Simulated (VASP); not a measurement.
Wanted: the native input for a VASP 6.6.1 run.

```yaml
Task: single point
Functional: r2SCAN
Potentials_or_basis: VASP PAW PBE potentials, release 64 (Au)
Cutoff: 550 eV
k_mesh: 18 × 18 × 18
Occupations: gaussian, width 0.1 eV
Spin: no spin polarisation
Hubbard_terms: Au d U = 4.0 eV
Dipole_correction: no
Further_INCAR_settings: ALGO = Normal; EDIFF = 1e-06; NBANDS = 12
```

Crystal: Au.

```
Au
1.0
     0.00000    2.10246    2.10246
     2.10246    0.00000    2.10246
     2.10246    2.10246    0.00000
Au
1
Cartesian
  0.0000 0.0000 0.0000
```

The input as run:

POSCAR

```
Au
1.0
    0.0000000000      2.1024553844      2.1024553844
    2.1024553844      0.0000000000      2.1024553844
    2.1024553844      2.1024553844      0.0000000000
Au
1
Direct
    0.0000000000      0.0000000000      0.0000000000
```

INCAR.step1

```
PREC = Accurate
ENCUT = 550
ISMEAR = 0
SIGMA = 0.1
LREAL = False
LASPH = True
NELM = 200
LMAXMIX = 4
LDAU = True
LDAUTYPE = 2
LDAUL = 2
LDAUU = 4
LDAUJ = 0
NBANDS = 12
GGA = PE
ALGO = Normal
EDIFF = 1E-5
LWAVE = True
LCHARG = False
GGA_COMPAT = False
```

INCAR.step2

```
PREC = Accurate
ENCUT = 550
EDIFF = 1E-6
ISMEAR = 0
SIGMA = 0.1
LREAL = False
LASPH = True
NELM = 200
ALGO = Normal
ISIF = 2
LWAVE = False
LCHARG = False
LMAXMIX = 4
LDAU = True
LDAUTYPE = 2
LDAUL = 2
LDAUU = 4
LDAUJ = 0
LDAUPRINT = 1
METAGGA = R2SCAN
LMIXTAU = True
NBANDS = 12
ISTART = 1
GGA_COMPAT = False
```

KPOINTS

```
regular mesh
0
Gamma
  18 18 18
```

Potentials or basis: VASP PAW PBE potentials, release 64 (Au).

The run is started by

```sh
$ cat potpaw_PBE.64/Au/POTCAR > POTCAR
$ cp INCAR.step1 INCAR
$ mpirun -np 1 vasp_std > vasp.out
$ cp INCAR.step2 INCAR
$ mpirun -np 1 vasp_std > vasp.out
```

It gave:

```json
{"Pressure": "-7.5 GPa", "Band gap on the k mesh": "zero (an odd number of electrons rules out a gap without spin polarisation)"}
```

Caveat: the cell stands under tension; the PAW data sets were made with another functional, which shifts forces and pressure a little; spin-orbit coupling is left out, which moves the levels of the heavy elements; U without spin polarisation on a metal has little footing; the U is typed as a test and isn't derived for this compound.

It took 99 s on 1 thread of Intel Xeon 8481C, with other jobs on the host, peak memory 0.18 GiB.
